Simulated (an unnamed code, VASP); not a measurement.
## Br: VASP beside the unnamed code

File INCAR:

```
SYSTEM = Br
PREC     = Accurate       ! precision mode
ENCUT    = 600            ! plane-wave cutoff, eV
EDIFF    = 1E-6           ! SCF threshold, eV
ISMEAR   = -1             ! smearing method
SIGMA    = 0.03           ! smearing width, eV
LREAL    = .FALSE.        ! projectors in reciprocal space
LASPH    = .TRUE.         ! aspherical terms in the spheres
NELM     = 80             ! most SCF steps
ALGO     = Normal         ! electronic algorithm
ISIF     = 3              ! what is computed and relaxed
LWAVE    = .FALSE.        ! write WAVECAR
LCHARG   = .FALSE.        ! write CHGCAR
GGA      = PE             ! functional
IBRION   = 2              ! ionic algorithm
NSW      = 100            ! ionic steps
EDIFFG   = -0.005         ! ionic threshold
```

Contents of KPOINTS:

```
regular mesh
0
G
  16 16 16
  0 0 0
```

File POSCAR:

```
Br
1.0
    0.0000000000      1.7717639764      1.7717639764
    1.7717639764      0.0000000000      1.7717639764
    1.7717639764      1.7717639764      0.0000000000
Br
1
Direct
    0.0000000000      0.0000000000      0.0000000000
```

Input for the unnamed code:

```yaml
crystal:
  lattice:
    - [0.0, 1.7717639764, 1.7717639764]
    - [1.7717639764, 0.0, 1.7717639764]
    - [1.7717639764, 1.7717639764, 0.0]
  atoms:
    - { symbol: Br, position: [0.0, 0.0, 0.0] }
kpoints:
  mp_grid: { grid: [16, 16, 16] }
scf:
  occupations: { method: fermi_dirac, width: 0.03 }
hamiltonian:
  xc: pbe
  pseudopotentials: { kind: paw }
output:
  forces: true
  stress: true
relax:
  f_tol: 0.005
  max_steps: 80
  cell: {}
```

Alike in both runs: task relaxation of cell and atoms; functional PBE; k mesh 16 × 16 × 16; occupations fermi-dirac, width 0.03 eV; no spin polarisation.

|  | VASP | unnamed code |
| --- | --- | --- |
| version | VASP 6.6.1 | unnamed code |
| potentials or method | VASP PAW PBE potentials, release 64 (Br) | PAW with the unnamed code's default frozen-core files, scalar-relativistic |
| plane-wave cutoff (eV) | 600 | 420 |
| valence electrons in the cell | 7 | 7 |

|  | VASP | unnamed code | unnamed code less VASP |
| --- | --- | --- | --- |
| relaxed volume (Å³/atom) | 26.26 | 26.34 | +0.080 |
| relaxed cell length with the largest relative difference (Å) | 3.337 | 3.340 | +0.0034 |

Noted on VASP's run: the volume moved by over 15 %.
